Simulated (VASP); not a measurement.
# B: single point with PBEsol-based global hybrid with 25 % exact exchange

Crystal: B.

```
CELL_PARAMETERS angstrom
1.88524 0.00000 0.00000
0.00000 1.88524 0.00000
0.00000 0.00000 1.88524
ATOMIC_POSITIONS crystal
B 0.50000 0.50000 0.50000
```

This isn't the form of B at room conditions, which is rhombohedral.

```json
{
 "Program": "VASP 6.6.1",
 "Task": "single point",
 "Functional": "PBEsol-based global hybrid with 25 % exact exchange",
 "Potentials or basis": "VASP PAW PBE potentials, release 64 (B)",
 "Cutoff": "420 eV",
 "k mesh": "7 × 7 × 7",
 "Occupations": "fermi-dirac, width 0.05 eV",
 "Spin": "no spin polarisation",
 "Dipole correction": "no",
 "Grid for exact exchange (PRECFOCK)": "Normal",
 "Share of exact exchange": "0.25",
 "Further INCAR settings": "ALGO = Normal; EDIFF = 1e-06; NBANDS = 8"
}
```

| Property | Result |
| --- | --- |
| Pressure | -6.6 GPa |
| Band gap on the k mesh | zero (an odd number of electrons rules out a gap without spin polarisation) |

Levels at points of the mesh, in eV from the Fermi level:
| k point | band 1 | band 2 | band 3 | band 4 | band 5 | band 6 |
| --- | --- | --- | --- | --- | --- | --- |
| (0.00, 0.00, 0.00) | -18.08 | 15.79 | 15.79 | 15.79 | 26.03 | 26.03 |

It took 17 s on 1 thread of Intel(R) Xeon(R) Processor (Emerald Rapids), on a shared host, peak memory 0.11 GiB.

Caveat: the k points lie up to 0.48 Å⁻¹ apart, too coarse for converged energies and pressures of a metal; the PAW data sets were made with another functional, which shifts forces and pressure a little; an odd number of electrons without spin polarisation forces a metal; a magnetic or distorted state may lie lower.
